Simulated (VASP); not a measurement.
Input of a VASP 6.6.1 run:

Contents of INCAR:

```
PREC = Accurate ; ENCUT = 500
EDIFF = 1E-6 ; ISMEAR = 0
SIGMA = 0.05 ; LREAL = False
LASPH = True ; NELM = 120
ALGO = Normal ; ISIF = 2
LWAVE = False ; LCHARG = False
GGA = PE ; NBANDS = 13
GGA_COMPAT = False
```

Contents of KPOINTS:

```
regular mesh
0
Gamma
  10 10 10
```

POSCAR

```
Ru
1.0
   -1.5266493190      1.5266493190      1.5266493190
    1.5266493190     -1.5266493190      1.5266493190
    1.5266493190      1.5266493190     -1.5266493190
Ru
1
Direct
    0.0000000000      0.0000000000      0.0000000000
```

Potentials or basis: VASP PAW PBE potentials, release 64 (Ru_pv).

Run with:

```sh
$ cat potpaw_PBE.64/Ru_pv/POTCAR > POTCAR
$ mpirun -np 1 vasp_std > vasp.out
```

(1) Predict the band gap on the k mesh.

(2) Predict the pressure.

## Answers

(1) zero (bands 7 and 8 overlap by 3.16 eV).

(2) -0.1 GPa.

The PBE single point behind this needed 6.3 s of wall time on one MPI rank of Intel Xeon 8481C. The host was shared with other jobs.
